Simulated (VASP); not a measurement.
# Ag in VASP: single point with PBE

Aim: the single point of Ag with PBE.

All numbers are computed with VASP 6.6.1; they aren't measurements. Logs are shortened: lines on timing, memory, paths and dates and some standing lists are left out, and cuts for length are marked.

### 1 The cell of the first run

The cell holds a sublattice, 1 atom: a = 6.785 Å, b = 4.085 Å, c = 7.199 Å, α = 90.00°, β = 90.16°, γ = 90.00°.

### 2 Single point, PBE

Input file INCAR:

```
SYSTEM = Ag
PREC = Accurate
ENCUT = 400
EDIFF = 1E-6
ISMEAR = 0
SIGMA = 0.1
LREAL = .False.
LASPH = .True.
NELM = 120
ALGO = Normal
ISIF = 2
LWAVE = .False.
LCHARG = .False.
GGA = PE
NBANDS = 12
GGA_COMPAT = .False.
```

Input file KPOINTS:

```
regular mesh
0
Gamma
  4 6 4
  0 0 0
```

Input file POSCAR:

```
Ag
1.0
    6.7849646813      0.0000000000      0.0000000000
    0.0000000000      4.0850282577      0.0000000000
   -0.0200972587      0.0000000000      7.1985631008
Ag
1
Direct
    0.4960520000      0.0000000000      0.6629570000
```

Potentials or basis: VASP PAW PBE potentials, release 64 (Ag).

Command:

```console
cat potpaw_PBE.64/Ag/POTCAR > POTCAR
mpirun -np 1 vasp_std > vasp.out
```

OUTCAR:

```text
SYSTEM = Ag
   PREC = Accurate
   ENCUT = 400
   EDIFF = 1E-6
   ISMEAR = 0
   LREAL = .False.
   LASPH = .True.
   NELM = 120
   ISIF = 2
   GGA = PE

 ion  position               nearest neighbor table
   1  0.496  0.000  0.663-

  LATTYP: Found a simple monoclinic cell.
 ALAT       =     6.7849646813
 B/A-ratio  =     0.6020706738
 C/A-ratio  =     1.0609622147
 COS(beta)  =    -0.0027918322

  Lattice vectors:

 A1 = (   6.7849646813,   0.0000000000,   0.0000000000)
 A2 = (   0.0000000000,   4.0850282577,   0.0000000000)
 A3 = (  -0.0200972587,   0.0000000000,   7.1985631008)

Analysis of symmetry for initial positions (statically):
=====================================================================
 Subroutine PRICEL returns:
 Original cell was already a primitive cell.

 Routine SETGRP: Setting up the symmetry group for a
 simple monoclinic supercell.

 Subroutine GETGRP returns: Found  4 space group operations
 (whereof  2 operations were pure point group operations)
 out of a pool of  4 trial point group operations.

The static configuration has the point symmetry C_1h.
 The point group associated with its full space group is C_2h.

Analysis of symmetry for dynamics (positions and initial velocities):
=====================================================================
 Subroutine PRICEL returns:
 Original cell was already a primitive cell.

 Routine SETGRP: Setting up the symmetry group for a
 simple monoclinic supercell.

 Subroutine GETGRP returns: Found  4 space group operations
 (whereof  2 operations were pure point group operations)
 out of a pool of  4 trial point group operations.

The dynamic configuration has the point symmetry C_1h.
 The point group associated with its full space group is C_2h.

 Subroutine INISYM returns: Found  4 space group operations
 (whereof  2 operations are pure point group operations),
 and found     1 'primitive' translations

----------------------------------------------------------------------------------------

                                     Primitive cell

  volume of cell :     199.5209

  direct lattice vectors                    reciprocal lattice vectors
     6.784964681  0.000000000  0.000000000     0.147384702  0.000000000  0.000411475
     0.000000000  4.085028258  0.000000000     0.000000000  0.244796348  0.000000000
    -0.020097259  0.000000000  7.198563101     0.000000000  0.000000000  0.138916612

  length of vectors
     6.784964681  4.085028258  7.198591155     0.147385277  0.244796348  0.138916612

  position of ions in fractional coordinates (direct lattice)
     0.496052000  0.000000000  0.662957000

  ion indices of the primitive-cell ions
   primitive index   ion index
                 1           1

----------------------------------------------------------------------------------------

 KPOINTS: regular mesh

Automatic generation of k-mesh.
 Grid dimensions read from file:
 generate k-points for:    4    6    4

 Generating k-lattice:

  Cartesian coordinates                     Fractional coordinates (reciprocal lattice)
     0.036846176  0.000000000  0.000102869     0.250000000  0.000000000  0.000000000
     0.000000000  0.040799391  0.000000000     0.000000000  0.166666667  0.000000000
     0.000000000  0.000000000  0.034729153     0.000000000  0.000000000  0.250000000

  Length of vectors
     0.036846319  0.040799391  0.034729153

  Shift w.r.t. Gamma in fractional coordinates (k-lattice)
     0.000000000  0.000000000  0.000000000

 Subroutine IBZKPT returns following result:
 ===========================================

 Found     40 irreducible k-points:

 Following reciprocal coordinates:
            Coordinates               Weight
  0.000000  0.000000  0.000000      1.000000
  0.250000  0.000000 -0.000000      2.000000
  0.500000  0.000000 -0.000000      1.000000
  0.000000  0.166667  0.000000      2.000000
  0.250000  0.166667 -0.000000      4.000000
  0.500000  0.166667 -0.000000      2.000000
[... 16 lines left out ...]
  0.500000  0.333333  0.250000      4.000000
 -0.250000  0.333333  0.250000      4.000000
 [... further k-points ...]
   k-points           NKPTS =     40   k-points in BZ     NKDIM =     40   number of bands    NBANDS=     12
   number of dos      NEDOS =    301   number of ions     NIONS =      1
   total plane-waves  NPLWV =  64512
   dimension x,y,z NGX =    48 NGY =   28 NGZ =   48
   dimension x,y,z NGXF=    96 NGYF=   56 NGZF=   96
   ions per type =               1
   NGX,Y,Z   is equivalent  to a cutoff of  11.76, 11.39, 11.09 a.u.
   NGXF,Y,Z  is equivalent  to a cutoff of  23.52, 22.79, 22.17 a.u.
 SYSTEM =  Ag
   PREC   = accura    normal or accurate (medium, high low for compatibility)
   ISTART =      0    job   : 0-new  1-cont  2-samecut
   ICHARG =      2    charge: 1-file 2-atom 10-const
   ISPIN  =      1    spin polarized calculation?
   LNONCOLLINEAR =      F non collinear calculations
   LSORBIT =      F    spin-orbit coupling
   LASPH  =      T    aspherical Exc in radial PAW
   ENCUT  =  400.0 eV  29.40 Ry    5.42 a.u.  11.06  6.66 11.74*2*pi/ulx,y,z
   NELM   =    120;   NELMIN=  2; NELMDL= -5     # of ELM steps
   EDIFF  = 0.1E-05   stopping-criterion for ELM
   LREAL  =      F    real-space projection
   EDIFFG = 0.1E-04   stopping-criterion for IOM
   NSW    =      0    number of steps for IOM
   IBRION =     -1    ionic relax: 0-MD 1-quasi-New 2-CG
   NFREE  =      0    steps in history (QN), initial steepest desc. (CG)
   ISIF   =      2    stress and relaxation
   ISYM   =      2    0-nonsym 1-usesym 2-fastsym
   POTIM  = 0.5000    time-step for ionic-motion
   TEBEG  =    0.0;   TEEND  =   0.0 temperature during run
   PSTRESS=    0.0 pullay stress
   NELECT =      11.0000    total number of electrons
   NUPDOWN=      -1.0000    fix difference up-down
   EMIN   =  10.00;   EMAX   =-10.00  energy-range for DOS
   EFERMI =   0.00;   METHOD = LEGACY
   ISMEAR =     0;   SIGMA  =   0.10  broadening in eV -4-tet -1-fermi 0-gaus
   EFERMI_NEDOS =   21; number of points for ismear=-14 and -15
   IALGO  =     38    algorithm
   IMIX   =      4    mixing-type and parameters
     AMIX     =   0.40;   BMIX     =  1.00
     AMIX_MAG =   1.60;   BMIX_MAG =  1.00
  volume/ion in A,a.u.               =     199.52      1346.43
  Fermi-wavevector in a.u.,A,eV,Ry     =   0.623079  1.177448  5.282150  0.388227
  Thomas-Fermi vector in A             =   1.683160
   LORBIT       =      0    0 simple, 1 ext, 2 COOP (PROOUT), +10 PAW based schemes
   GGA     = PE    functional components
   LHFCALC =     F    Hartree Fock is set to
   AEXX    =    0.0000 exact exchange contribution
   IVDW    =     0    specifies the selected vdW correction
   LEPSILON=     F    determine dielectric tensor
   LRPA    =     F    only Hartree local field effects (RPA)
 non-spin polarized calculation
 Gauss-broadening in eV      SIGMA  =   0.10
  energy-cutoff  :      400.00
  volume of cell :      199.52
 maximum number of plane-waves:      3652
 NGX is ok and might be reduce to    48
   NGX = 23   NGY = 13   NGZ = 23

 number of electron      11.0000002 magnetization

 Free energy of the ion-electron system (eV)
  ---------------------------------------------------
  ext. energy  EPLUGINS =         0.00000000
  ---------------------------------------------------
  free energy    TOTEN  =        -0.53044098 eV

  energy without entropy =       -0.53043817  energy(sigma->0) =       -0.53043958

 E-fermi :  -3.4106     XC(G=0):  -2.9319

 val. band max:       -3.6795984964   @ k =   0.5000   0.1667   0.5000
 cond. band min:      -3.1412623072   @ k =   0.0000   0.3333   0.0000
 fundamental gap:      0.5383361892
 Fermi energy:        -3.4105547750

 k-point     1 :       0.0000    0.0000    0.0000
  band No.  band energies     occupation
      1      -6.5461      2.00000
      2      -6.4121      2.00000
      3      -6.4089      2.00000
      4      -6.3494      2.00000
      5      -6.3493      2.00000
      6      -4.0538      2.00000
      7       0.2523      0.00000
      8       0.4366      0.00000
      9       1.0279      0.00000
     10       2.2920      0.00000
     11       4.5827      0.00000
     12       4.6805      0.00000

 k-point     2 :       0.2500    0.0000   -0.0000
  band No.  band energies     occupation
      1      -6.5460      2.00000
      2      -6.4107      2.00000
      3      -6.4095      2.00000
      4      -6.3495      2.00000
      5      -6.3495      2.00000
      6      -4.0080      2.00000
      7      -0.2718      0.00000
      8       0.3310      0.00000
      9       1.5407      0.00000
     10       3.0015      0.00000
     11       3.4794      0.00000
     12       3.7516      0.00000

 k-point     3 :       0.5000    0.0000   -0.0000
  band No.  band energies     occupation
      1      -6.5459      2.00000
      2      -6.4100      2.00000
      3      -6.4093      2.00000
      4      -6.3496      2.00000
      5      -6.3495      2.00000
      6      -3.9585      2.00000
      7      -0.6588      0.00000
      8       0.4214      0.00000
      9       1.9208      0.00000
     10       2.6989      0.00000
     11       3.0045      0.00000
     12       5.0158      0.00000

 k-point     4 :       0.0000    0.1667    0.0000
  band No.  band energies     occupation
      1      -6.4805      2.00000
      2      -6.4083      2.00000
      3      -6.4053      2.00000
      4      -6.3772      2.00000
      5      -6.3769      2.00000
      6      -3.8268      2.00000
      7       0.5126      0.00000
      8       0.6966      0.00000
      9       1.2555      0.00000
     10       2.5320      0.00000
     11       2.9581      0.00000
     12       4.8113      0.00000

 k-point     5 :       0.2500    0.1667   -0.0000
  band No.  band energies     occupation
      1      -6.4803      2.00000
      2      -6.4070      2.00000
      3      -6.4059      2.00000
      4      -6.3773      2.00000
      5      -6.3771      2.00000
      6      -3.7818      2.00000
      7      -0.0137      0.00000
      8       0.5913      0.00000
      9       1.7686      0.00000
     10       3.0042      0.00000
     11       3.2391      0.00000
     12       3.7189      0.00000
[... 228 lines left out ...]
      1      -6.4313      2.00000
      2      -6.4306      2.00000
      3      -6.4001      2.00000
      4      -6.3984      2.00000
      5      -6.3554      2.00000
      6      -3.1136      0.00003
      7       0.6018      0.00000
      8       0.7196      0.00000
      9       1.4437      0.00000
     10       2.6073      0.00000
     11       3.5625      0.00000
     12       4.3149      0.00000

 k-point    22 :       0.2500    0.3333    0.2500
  band No.  band energies     occupation
      1      -6.4312      2.00000
      2      -6.4312      2.00000
      3      -6.3989      2.00000
      4      -6.3988      2.00000
      5      -6.3548      2.00000
      6      -3.0723      0.00000
      7       0.6494      0.00000
      8       0.7873      0.00000
      9       0.8686      0.00000
     10       2.9752      0.00000
     11       3.7131      0.00000
     12       3.9887      0.00000

 k-point    23 :       0.5000    0.3333    0.2500
  band No.  band energies     occupation
      1      -6.4319      2.00000
      2      -6.4312      2.00000
      3      -6.3992      2.00000
      4      -6.3978      2.00000
      5      -6.3542      2.00000
      6      -3.0283      0.00000
      7       0.4251      0.00000
      8       0.7673      0.00000
      9       0.9341      0.00000
     10       2.7118      0.00000
     11       3.7065      0.00000
     12       3.8015      0.00000

 k-point    24 :      -0.2500    0.3333    0.2500
  band No.  band energies     occupation
      1      -6.4312      2.00000
      2      -6.4312      2.00000
      3      -6.3989      2.00000
      4      -6.3988      2.00000
      5      -6.3548      2.00000
      6      -3.0724      0.00000
      7       0.6496      0.00000
      8       0.7883      0.00000
      9       0.8702      0.00000
     10       2.9686      0.00000
     11       3.7053      0.00000
     12       3.9912      0.00000

 [... further k-points ...]

------------------------ aborting loop because EDIFF is reached ----------------------------------------

  FORCE on cell =-STRESS in cart. coord.  units (eV):
  Direction    XX          YY          ZZ          XY          YZ          ZX
  --------------------------------------------------------------------------------------
  -------------------------------------------------------------------------------------
  Total       -0.0635859     -1.9817067     -0.0602736      0.0000000      0.0000000      0.0000231
  in kB       -0.5106023    -15.9133456     -0.4840043      0.0000000      0.0000000      0.0001855
  external PRESSURE =      -5.6359841 kB  Pullay stress =       0.0000000 kB

 VOLUME and BASIS-vectors are now :
 -----------------------------------------------------------------------------
  energy-cutoff  :      400.00
  volume of cell :      199.52
      direct lattice vectors                 reciprocal lattice vectors
     6.784964681  0.000000000  0.000000000     0.147384702  0.000000000  0.000411475
     0.000000000  4.085028258  0.000000000     0.000000000  0.244796348  0.000000000
    -0.020097259  0.000000000  7.198563101     0.000000000  0.000000000  0.138916612

 POSITION                                       TOTAL-FORCE (eV/Angst)
 -----------------------------------------------------------------------------------
      3.35237      0.00000      4.77234        -0.000000      0.000000      0.000000
 -----------------------------------------------------------------------------------
    total drift:                               -0.000035     -0.000000     -0.000048

  FREE ENERGIE OF THE ION-ELECTRON SYSTEM (eV)
  ---------------------------------------------------
  free  energy   TOTEN  =        -0.5304409824 eV

  energy  without entropy=       -0.5304381700  energy(sigma->0) =       -0.53043958
```

It took 23 s on 1 thread of Intel Xeon 6975P-C (Granite Rapids), shared host; peak memory 0.25 GiB.

Results:

| Item | Value |
| --- | --- |
| Free energy | -0.5304 eV |
| Pressure | -0.6 GPa |
| Band gap on the k mesh | zero (an odd number of electrons rules out a gap without spin polarisation) |

Levels at points of the mesh, in eV from the Fermi level:
| k point | band 3 | band 4 | band 5 | band 6 | band 7 | band 8 |
| --- | --- | --- | --- | --- | --- | --- |
| (0.00, 0.00, 0.00) | -3.00 | -2.94 | -2.94 | -0.64 | 3.66 | 3.85 |
| (0.50, 0.00, 0.00) | -3.00 | -2.94 | -2.94 | -0.55 | 2.75 | 3.83 |
| (0.00, 0.50, 0.00) | -2.99 | -2.98 | -2.89 | 0.98 | 2.75 | 5.24 |
| (0.50, 0.50, 0.00) | -2.98 | -2.98 | -2.88 | 1.05 | 2.89 | 4.50 |
| (0.00, 0.00, 0.50) | -3.00 | -2.94 | -2.94 | -0.58 | 2.77 | 3.96 |
| (0.50, 0.00, 0.50) | -3.00 | -2.94 | -2.94 | -0.49 | 2.96 | 3.05 |
| (0.00, 0.50, 0.50) | -2.99 | -2.98 | -2.89 | 1.03 | 2.85 | 4.54 |
| (0.50, 0.50, 0.50) | -2.99 | -2.98 | -2.88 | 1.10 | 2.96 | 4.65 |
